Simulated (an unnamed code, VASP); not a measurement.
# Two plane-wave programs on Se

INCAR

```
SYSTEM = Se
PREC = Accurate
ENCUT = 500
EDIFF = 1E-7
ISMEAR = 0
SIGMA = 0.1
LREAL = .FALSE.
LASPH = .TRUE.
NELM = 120
ALGO = Normal
ISIF = 3
LWAVE = .FALSE.
LCHARG = .FALSE.
GGA = PE
IBRION = 2
NSW = 90
EDIFFG = -0.04
GGA_COMPAT = .FALSE.
NELMIN = 4
```

Contents of KPOINTS:

```
Automatic mesh
0
G
  3 3 4
  0 0 0
```

The input POSCAR:

```
Se
1.0
    6.0645918500      0.0000000000      0.0000000000
   -3.0322959300      5.2520906100      0.0000000000
    0.0000000000      0.0000000000      5.0661529800
Se
6
Direct
    0.0000000000      0.0000000000      0.0000000000
    0.5000000000      0.0000000000      0.5000000000
    0.5000000000      0.5000000000      0.5000000000
    0.0000000000      0.5000000000      0.5000000000
    0.3333333300      0.6666666700      0.0000000000
    0.6666666700      0.3333333300      0.0000000000
```

Input for the unnamed code:

```yaml
crystal:
  lattice:
    - [6.06459185, 0.0, 0.0]
    - [-3.03229593, 5.25209061, 0.0]
    - [0.0, 0.0, 5.06615298]
  atoms:
    - { symbol: Se, position: [0.0, 0.0, 0.0] }
    - { symbol: Se, position: [0.5, 0.0, 0.5] }
    - { symbol: Se, position: [0.5, 0.5, 0.5] }
    - { symbol: Se, position: [0.0, 0.5, 0.5] }
    - { symbol: Se, position: [0.33333333, 0.66666667, 0.0] }
    - { symbol: Se, position: [0.66666667, 0.33333333, 0.0] }
basis:
  ecutwfc: 420
kpoints:
  mp_grid: { grid: [3, 3, 4] }
hamiltonian:
  xc: pbe
scf:
  occupations: { method: gaussian, width: 0.1 }
  lower_state_search: "off"
output:
  forces: true
  stress: true
  eigenvalues: true
relax:
  adjacent_minimum: "off"
  f_tol: 0.04
  max_steps: 70
  cell: { stress_tol: 0.4 }
```

Alike in both runs: task relaxation of cell and atoms; functional PBE; k mesh 3 × 3 × 4; occupations gaussian, width 0.1 eV; no spin polarisation.

```csv
,VASP,unnamed code
version,VASP 6.6.1,unnamed code
potentials or method,"VASP PAW PBE potentials, release 64 (Se), cutoff 500 eV","scalar-relativistic, plane waves, PAW"
valence electrons in the cell,36,96
```

VASP gave:

- gap on the k mesh at the Fermi level, each at its own relaxed structure (eV): none
- relaxed volume (Å³/atom): 23.27
- relaxed cell length with the largest relative difference (Å): 6.124

Task: Estimate the unnamed code's values.

Result: gap on the k mesh at the Fermi level, each at its own relaxed structure (eV): none; relaxed volume (Å³/atom): 23.24; relaxed cell length with the largest relative difference (Å): 6.119.

A gap of «none» marks a metal or a gap that the smearing closes. VASP's potentials hold 36 valence electrons a cell and the unnamed code's 96, so a difference there can come from the potentials and not from the codes.

The k mesh is coarse, so the values compare programs but aren't converged.

Cost of the runs:

- unnamed code: 62 s of wall time on 1 thread of an Arm Neoverse N1, started by `dft run input.yaml --threads 1 --pin off --max-ram 2560MiB --backend cpu --events-out ev --progress --plain --runs-dir out`.

Each time is that of a single run on a host shared with other jobs, which can slow it. The unnamed code's time covers its whole relaxation, of 6 steps. The unnamed code was a development build.
